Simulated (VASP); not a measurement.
Write the native input for VASP 6.6.1 that does the following.

| Property | Result |
| --- | --- |
| Task | single point |
| Functional | PBE |
| Potentials or basis | VASP PAW PBE potentials, release 64 (Na_pv, Al, O) |
| Cutoff | 600 eV |
| k mesh | 4 × 4 × 6 |
| Occupations | gaussian, width 0.1 eV |
| Spin | collinear spin, ferromagnetic start |
| Starting moments | [0.0, 0.0, 0.0, 1.0, 1.0, 1.0] μB |
| Dipole correction | no |
| Further INCAR settings | ALGO = Normal; EDIFF = 1e-06; NBANDS = 28 |

The structure of NaAl2O3 lies in POSCAR:

```
NaAl2O3
1.0
    2.9400186089     -4.6234901877      0.0000000000
    2.9400186089      4.6234901877      0.0000000000
   -1.3874156336      0.0000000000      2.6534224565
Na Al O
1 2 3
Direct
    0.0000000000      0.0000000000      0.0000000000
    0.3519093852      0.6480906148      0.0000000000
    0.6480906148      0.3519093852      0.0000000000
    0.5000000000      0.0000000000      0.0000000000
    0.0000000000      0.5000000000      0.0000000000
    0.5000000000      0.5000000000      0.5000000000
```

The cell was generated, and may not be a known phase.

The input as run:

INCAR

```
  PREC = Accurate
  ENCUT = 600
  EDIFF = 1E-6
  ISMEAR = 0
  SIGMA = 0.1
  LREAL = False
  LASPH = True
  NELM = 200
  ALGO = Normal
  ISIF = 2
  LWAVE = False
  LCHARG = True
  ISPIN = 2
  MAGMOM = 0 0 0 1 1 1
  LORBIT = 11
  GGA = PE
  LELF = True
  LVHAR = True
  NBANDS = 28
  GGA_COMPAT = False
```

KPOINTS

```
Automatic mesh
0
Gamma
  4 4 6
```

Potentials or basis: VASP PAW PBE potentials, release 64 (Na_pv, Al, O).

Command:

```console
$ cat potpaw_PBE.64/Na_pv/POTCAR potpaw_PBE.64/Al/POTCAR potpaw_PBE.64/O/POTCAR > POTCAR
$ mpirun -np 1 vasp_std > vasp.out
```

It gave:

| Quantity | Value |
| --- | --- |
| Pressure | 1.8 GPa |
| Largest force | 0.096 eV/Å |
| Net moment | 0.10 μB per cell |
| Valence electrons inside the program's atomic spheres | Na 6.07; Al 0.72; O 5.13, 5.05 (each value once) |

Caveat: the k points lie up to 0.39 Å⁻¹ apart.

Wall time 3.5 min on 1 thread of Oxide Virtual Turin-like Processor (shared host), peak memory 0.3 GiB.
